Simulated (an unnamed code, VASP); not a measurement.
# One calculation of Ca, two programs

```xyz
1
Lattice="-2.1840 2.1840 2.2400 2.1840 -2.1840 2.2400 2.1840 2.1840 -2.2400" Properties=species:S:1:pos:R:3 pbc="T T T"
Ca    0.0000    0.0000    0.0000
```

Change from the starting cell: strain -0.025 along x and y, +0.000 along z, atoms carried along.

Alike in both runs: task single point; functional r2SCAN; k mesh 16 × 16 × 16; occupations gaussian, width 0.15 eV; no spin polarisation.

|  | VASP | unnamed code |
| --- | --- | --- |
| version | VASP 6.6.1 | unnamed code |
| potentials or method | VASP PAW PBE potentials, release 64 (Ca_sv) | scalar-relativistic, plane waves, PAW |
| plane-wave cutoff (eV) | 550 | 500 |
| valence electrons in the cell | 10 | 10 |

The unnamed code gave:

* gap on the k mesh at the Fermi level (eV): none
* pressure (GPa): 0.2

Estimate VASP's values.

gap on the k mesh at the Fermi level (eV): none; pressure (GPa): 0.3.

VASP's potentials were made for PBE, not for r2SCAN. A gap of «none» marks a metal or a gap that the smearing closes. The functional is the same, so the differences come from potentials, cutoffs and numerics.

Run times:

|  | VASP | unnamed code |
| --- | --- | --- |
| wall time | not given | 16 s |
| run on | 1 core | 1 thread |
| processor | virtual AMD Turin | Arm Neoverse V1 |
| launch command | `mpirun -np 1 vasp_std > vasp.out` | `dft run input.yaml --threads 1 --pin off --max-ram 2560MiB --backend cpu --events-out ev --progress --plain --runs-dir out` |

Each run was timed once on a host shared with other jobs, which can slow it. A time includes anything else that the run computed. The unnamed code was a development build. These times show the scale of the cost.
